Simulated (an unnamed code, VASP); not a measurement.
One calculation of ScAl3, two programs

```xyz
4
Lattice="4.0326 0.0000 0.0000 0.0000 4.0326 0.0000 0.0000 0.0000 4.0326" Properties=species:S:1:pos:R:3 pbc="T T T"
Al    0.0000    2.0163    2.0163
Al    2.0163    0.0000    2.0163
Al    2.0163    2.0163    0.0000
Sc    0.0000    0.0000    0.0000
```

Alike in both runs: functional LDA; k mesh 4 × 4 × 4; occupations gaussian, width 0.1 eV; no spin polarisation.

The unnamed code relaxed the structure, and its values are those at the end. VASP's run is a single point on that final structure, the one shown.

|  | VASP | unnamed code |
| --- | --- | --- |
| version | VASP 6.6.1 | unnamed code |
| potentials or method | VASP PAW LDA potentials, release 64 (Al, Sc_sv) | scalar-relativistic, plane waves, PAW |
| plane-wave cutoff (eV) | 520 | 420 |
| valence electrons in the cell | 20 | 20 |

```tsv
	VASP	unnamed code	unnamed code less VASP
gap on the k mesh at the Fermi level (eV)	none	none	-
pressure (GPa)	0.1	0.0	-0.14
```

LDA's correlation is that of Perdew and Zunger in VASP and of Perdew and Wang (1992) in the unnamed code. A gap of «none» marks a metal or a gap that the smearing closes.

The k mesh is coarse, so the values compare programs but aren't converged.

How long it took:

- unnamed code: 3.7 s of wall time on 4 threads of an Intel Xeon Platinum 8259CL (Skylake/Cascade Lake), started by `dft run input.yaml --threads 4 --pin off --max-ram 8192MiB --backend cpu --events-out ev --progress --plain --runs-dir out`.

Each run was timed once on a host shared with other jobs, which can slow it. The unnamed code's time covers its whole relaxation, of 7 steps. The unnamed code was a development build.
